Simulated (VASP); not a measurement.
# Pr (Im-3m) in VASP: a series of runs, part 2 of 2

VASP 6.6.1.

### 4 Relaxation of cell and atoms, PBE, collinear spin, ferromagnetic start

This run uses another cell than the first one, of 31.77 Å³/atom, 0.951 times its volume.

INCAR reads:

```
SYSTEM = Pr
PREC = Accurate
ENCUT = 600
EDIFF = 1E-6
ISMEAR = -1
SIGMA = 0.03
LREAL = .False.
LASPH = .True.
NELM = 150
ALGO = Normal
ISIF = 3
LWAVE = .False.
LCHARG = .False.
ISPIN = 2
MAGMOM = 2
LORBIT = 11
LMAXMIX = 6
GGA = PE
IBRION = 2
NSW = 100
EDIFFG = -0.005
```

KPOINTS reads:

```
regular mesh
0
Gamma
  12 12 12
  0 0 0
```

POSCAR reads:

```
Pr
1.0
   -1.9952473489      1.9952473489      1.9952473489
    1.9952473489     -1.9952473489      1.9952473489
    1.9952473489      1.9952473489     -1.9952473489
Pr
1
Direct
    0.0000000000      0.0000000000      0.0000000000
```

Potentials or basis: VASP PAW PBE potentials, release 64 (Pr).

Launch:

```sh
$ cat potpaw_PBE.64/Pr/POTCAR > POTCAR
$ mpirun -np 1 vasp_std > vasp.out
```

OUTCAR:

```text
SYSTEM = Pr
   PREC = Accurate
   ENCUT = 600
   EDIFF = 1E-6
   ISMEAR = -1
   LREAL = .False.
   LASPH = .True.
   NELM = 150
   ISIF = 3
   ISPIN = 2
   LORBIT = 11
   GGA = PE
   IBRION = 2
   NSW = 100
   EDIFFG = -0.005

 ion  position               nearest neighbor table
   1  0.000  0.000  0.000-

  LATTYP: Found a body centered cubic cell.
 ALAT       =     3.9904946978

  Lattice vectors:

 A1 = (  -1.9952473489,   1.9952473489,   1.9952473489)
 A2 = (   1.9952473489,  -1.9952473489,   1.9952473489)
 A3 = (   1.9952473489,   1.9952473489,  -1.9952473489)

Analysis of symmetry for initial positions (statically):
=====================================================================
 Subroutine PRICEL returns:
 Original cell was already a primitive cell.

 Routine SETGRP: Setting up the symmetry group for a
 body centered cubic supercell.

 Subroutine GETGRP returns: Found 48 space group operations
[... 9 lines left out ...]

 Routine SETGRP: Setting up the symmetry group for a
 body centered cubic supercell.

 Subroutine GETGRP returns: Found 48 space group operations
 (whereof 48 operations were pure point group operations)
 out of a pool of 48 trial point group operations.

The dynamic configuration has the point symmetry O_h .

Analysis of structural, dynamic, and magnetic symmetry:
=====================================================================
 Subroutine PRICEL returns:
 Original cell was already a primitive cell.

 Routine SETGRP: Setting up the symmetry group for a
 body centered cubic supercell.

 Subroutine GETGRP returns: Found 48 space group operations
 (whereof 48 operations were pure point group operations)
 out of a pool of 48 trial point group operations.

The overall configuration has the point symmetry O_h .

 Subroutine INISYM returns: Found 48 space group operations
[... 5 lines left out ...]
                                     Primitive cell

  volume of cell :      31.7724

  direct lattice vectors                    reciprocal lattice vectors
    -1.995247349  1.995247349  1.995247349     0.000000000  0.250595496  0.250595496
     1.995247349 -1.995247349  1.995247349     0.250595496  0.000000000  0.250595496
     1.995247349  1.995247349 -1.995247349     0.250595496  0.250595496  0.000000000

  length of vectors
     3.455869782  3.455869782  3.455869782     0.354395550  0.354395550  0.354395550

  position of ions in fractional coordinates (direct lattice)
     0.000000000  0.000000000  0.000000000

  ion indices of the primitive-cell ions
   primitive index   ion index
                 1           1

----------------------------------------------------------------------------------------

 KPOINTS: regular mesh

Automatic generation of k-mesh.
 Grid dimensions read from file:
 generate k-points for:   12   12   12

 Generating k-lattice:

  Cartesian coordinates                     Fractional coordinates (reciprocal lattice)
     0.000000000  0.020882958  0.020882958     0.083333333  0.000000000  0.000000000
     0.020882958  0.000000000  0.020882958     0.000000000  0.083333333  0.000000000
     0.020882958  0.020882958  0.000000000     0.000000000  0.000000000  0.083333333

  Length of vectors
     0.029532962  0.029532962  0.029532962

  Shift w.r.t. Gamma in fractional coordinates (k-lattice)
     0.000000000  0.000000000  0.000000000

 Subroutine IBZKPT returns following result:
[... 55 lines left out ...]
   ISIF   =      3    stress and relaxation
   ISYM   =      2    0-nonsym 1-usesym 2-fastsym
   POTIM  = 0.5000    time-step for ionic-motion
   TEBEG  =    0.0;   TEEND  =   0.0 temperature during run
   PSTRESS=    0.0 pullay stress
   NELECT =      13.0000    total number of electrons
   NUPDOWN=      -1.0000    fix difference up-down
   EMIN   =  10.00;   EMAX   =-10.00  energy-range for DOS
   EFERMI =   0.00;   METHOD = LEGACY
   ISMEAR =    -1;   SIGMA  =   0.03  broadening in eV -4-tet -1-fermi 0-gaus
   EFERMI_NEDOS =   21; number of points for ismear=-14 and -15
   IALGO  =     38    algorithm
   IMIX   =      4    mixing-type and parameters
     AMIX     =   0.40;   BMIX     =  1.00
     AMIX_MAG =   1.60;   BMIX_MAG =  1.00
  volume/ion in A,a.u.               =      31.77       214.41
  Fermi-wavevector in a.u.,A,eV,Ry     =   1.215363  2.296702 20.097251  1.477106
  Thomas-Fermi vector in A             =   2.350752
   LORBIT       =     11    0 simple, 1 ext, 2 COOP (PROOUT), +10 PAW based schemes
   GGA     = PE    functional components
   LHFCALC =     F    Hartree Fock is set to
   AEXX    =    0.0000 exact exchange contribution
   IVDW    =     0    specifies the selected vdW correction
   LEPSILON=     F    determine dielectric tensor
   LRPA    =     F    only Hartree local field effects (RPA)
 conjugate gradient relaxation of ions
 spin polarized calculation
  energy-cutoff  :      600.00
  volume of cell :       31.77
 maximum number of plane-waves:      1088
   NGX = 13   NGY = 13   NGZ = 13

--------------------------------------- Ionic step        1  -------------------------------------------

 number of electron      13.0000000 magnetization       2.9548046

 Free energy of the ion-electron system (eV)
  ---------------------------------------------------
  ext. energy  EPLUGINS =         0.00000000
  ---------------------------------------------------
  free energy    TOTEN  =        -5.37998800 eV

  energy without entropy =       -5.35595151  energy(sigma->0) =       -5.36796975

------------------------ aborting loop because EDIFF is reached ----------------------------------------

  FORCE on cell =-STRESS in cart. coord.  units (eV):
  Direction    XX          YY          ZZ          XY          YZ          ZX
  --------------------------------------------------------------------------------------
  -------------------------------------------------------------------------------------
  Total       -0.3480254     -0.3480254     -0.3480254      0.0000000     -0.0000000      0.0000000
  in kB      -17.5497651    -17.5497651    -17.5497651      0.0000000     -0.0000000      0.0000000
  external PRESSURE =     -17.5497651 kB  Pullay stress =       0.0000000 kB
[... 86 lines left out ...]
  FREE ENERGIE OF THE ION-ELECTRON SYSTEM (eV)
  ---------------------------------------------------
  free  energy   TOTEN  =        -5.3961330946 eV

  energy  without entropy=       -5.3762725104  energy(sigma->0) =       -5.38620280

[... ionic steps 4 to 16 ...]

--------------------------------------- Ionic step       17  -------------------------------------------

 number of electron      13.0000000 magnetization       2.8972366

------------------------ aborting loop because EDIFF is reached ----------------------------------------
[... 65 lines left out ...]
--------------------------------------- Ionic step       19  -------------------------------------------

 number of electron      13.0000000 magnetization       2.8989119

 Free energy of the ion-electron system (eV)
  ---------------------------------------------------
  ext. energy  EPLUGINS =         0.00000000
  ---------------------------------------------------
  free energy    TOTEN  =        -5.39620417 eV

  energy without entropy =       -5.37661851  energy(sigma->0) =       -5.38641134

 E-fermi :   7.3849     XC(G=0): -10.7139

 val. band max:        7.3813648982   @ k =   0.3333   0.2500   0.0833
 cond. band min:       7.3865862448   @ k =   0.5000   0.5000   0.2500
 fundamental gap:      0.0052213466
 Fermi energy:         7.3848523001

 spin component 1

 k-point     1 :       0.0000    0.0000    0.0000
  band No.  band energies     occupation
      1     -28.7276      1.00000
      2      -9.6366      1.00000
      3      -9.6366      1.00000
      4      -9.6366      1.00000
      5       3.6575      1.00000
      6       7.0713      0.99997
      7       7.0713      0.99997
      8       7.0713      0.99997
      9       7.7851      0.00000
     10       7.7851      0.00000
     11       7.7851      0.00000
[... 310 lines left out ...]
  band No.  band energies     occupation
      1     -28.3831      1.00000
      2     -11.5448      1.00000
      3     -10.3838      1.00000
      4      -9.8214      1.00000
      5       5.5639      1.00000
      6       6.8110      1.00000
      7       7.3133      0.91567
      8       7.3414      0.80961
      9       7.4339      0.16335
     10       7.5869      0.00119
     11       7.6821      0.00005

 [... further k-points ...]

 spin component 2

 k-point     1 :       0.0000    0.0000    0.0000
  band No.  band energies     occupation
      1     -27.5802      1.00000
      2      -8.6715      1.00000
      3      -8.6715      1.00000
      4      -8.6715      1.00000
      5       4.5865      1.00000
      6       8.6398      0.00000
      7       8.6398      0.00000
      8       8.6398      0.00000
      9       9.2155      0.00000
     10       9.2155      0.00000
     11       9.2155      0.00000
[... 350 lines left out ...]
  FREE ENERGIE OF THE ION-ELECTRON SYSTEM (eV)
  ---------------------------------------------------
  free  energy   TOTEN  =        -5.3962041726 eV

  energy  without entropy=       -5.3766185090  energy(sigma->0) =       -5.38641134

 reached required accuracy - stopping structural energy minimisation

 total charge

# of ion       s       p       d       f       tot
--------------------------------------------------
    1        1.998   5.247   0.713   2.127  10.085

 magnetization (x)

# of ion       s       p       d       f       tot
--------------------------------------------------
    1       -0.006  -0.013   0.226   2.039   2.246
```

Run time: 10 min. Hardware: 1 thread of Intel Xeon 6975P-C (Granite Rapids), shared host; peak memory 0.28 GiB.

What came out:

- Free energy: -5.3962 eV
- Relaxed volume: 29.12 Å³/atom
- Relaxed cell: a = 3.357 Å, b = 3.357 Å, c = 3.357 Å, α = 109.47°, β = 109.47°, γ = 109.47°
- Space group after relaxing (to 0.05 Å): Im-3m (No. 229)
- Energy gained by relaxing: 16.2 meV/atom
- Ionic steps: 19
- Pressure after relaxing: 0.0 GPa
- Net moment: 2.90 μB per cell
- Site moments: Pr +2.25 μB
- Valence electrons inside the program's atomic spheres: Pr 10.09

Step by step:
```
step  energy change (eV)  largest force (eV/Å)  pressure (GPa)  volume (Å³)
   1              0.0000                0.0000           -1.75        31.77
   2             -0.0129                0.0000           -0.83        30.20
   3             -0.0161                0.0000           -0.17        29.22
   4             -0.0162                0.0000            0.18        28.97
   5             -0.0162                0.0000           -0.07        29.10
   6             -0.0162                0.0000           -0.34        29.04
   7             -0.0162                0.0000           -0.43        28.99
   8             -0.0161                0.0000            0.29        28.83
   9             -0.0162                0.0000            0.22        28.89
  10             -0.0162                0.0000            0.12        28.94
  11             -0.0162                0.0000            0.29        28.96
  12             -0.0162                0.0000            0.03        28.98
  13             -0.0162                0.0000            0.03        28.98
  14             -0.0162                0.0000            0.17        28.98
  15             -0.0162                0.0000            0.04        28.99
  16             -0.0162                0.0000            0.05        28.99
  17             -0.0162                0.0000            0.37        29.03
  18             -0.0162                0.0000           -0.13        29.15
  19             -0.0162                0.0000           -0.01        29.12
```

Final structure:
```
Pr
1.0
    -1.93803    1.93803    1.93803
     1.93803   -1.93803    1.93803
     1.93803    1.93803   -1.93803
Pr
1
Direct
  0.00000 0.00000 0.00000
```

Levels at points of the mesh, in eV from the Fermi level:
Spin up:
```csv
k point,band 6,band 7,band 8,band 9,band 10,band 11
"(0.00, 0.00, 0.00)",-0.31,-0.31,-0.31,0.40,0.40,0.40
"(0.50, 0.00, 0.00)",-0.53,-0.26,-0.07,0.03,0.21,0.30
"(0.50, 0.50, 0.50)",-2.58,-0.20,0.08,0.08,0.08,0.38
```
Spin down:
```csv
k point,band 2,band 3,band 4,band 5,band 6,band 7,band 8,band 9
"(0.00, 0.00, 0.00)",-16.06,-16.06,-16.06,-2.80,1.25,1.25,1.25,1.83
"(0.50, 0.00, 0.00)",-18.11,-16.69,-16.10,-1.54,0.39,1.23,1.34,1.58
"(0.50, 0.50, 0.50)",-17.42,-17.42,-17.42,-1.89,-1.89,1.45,1.45,1.45
```

Caveat: the magnetic or orbital state may not be the lowest; spin-orbit coupling is left out, which moves the levels of the heavy elements. The state reached can hang on the start; a lower one may exist.

### 5 Overview

| task | level | cell | cutoff (eV) | gap on the mesh (eV) | pressure (GPa) | moment (μB) |
| --- | --- | --- | --- | --- | --- | --- |
| single point | r2SCAN | a = 3.515 Å, angles 109.5°, 1 atom | 520 | none | 2.2 | 2.93 |
| single point | PBE | a = 3.515 Å, angles 109.5°, 1 atom | 520 | none | 0.3 | 2.79 |
| relaxation of cell and atoms | PBE | relaxed from a = 3.456 Å, angles 109.5°, 1 atom | 600 | none | 0.0 | 2.90 |

Alike in all rows: potentials or basis VASP PAW PBE potentials, release 64 (Pr); spin collinear, ferromagnetic start; k mesh 12 × 12 × 12; smearing fermi-dirac 0.03 eV.

Caveats: the magnetic or orbital state may not be the lowest; spin-orbit coupling is left out, which moves the levels of the heavy elements; the PAW data sets were made with another functional, which shifts forces and pressure a little (some runs).

Total energies depend on the potentials used, so only differences within one code and one set of settings carry meaning.
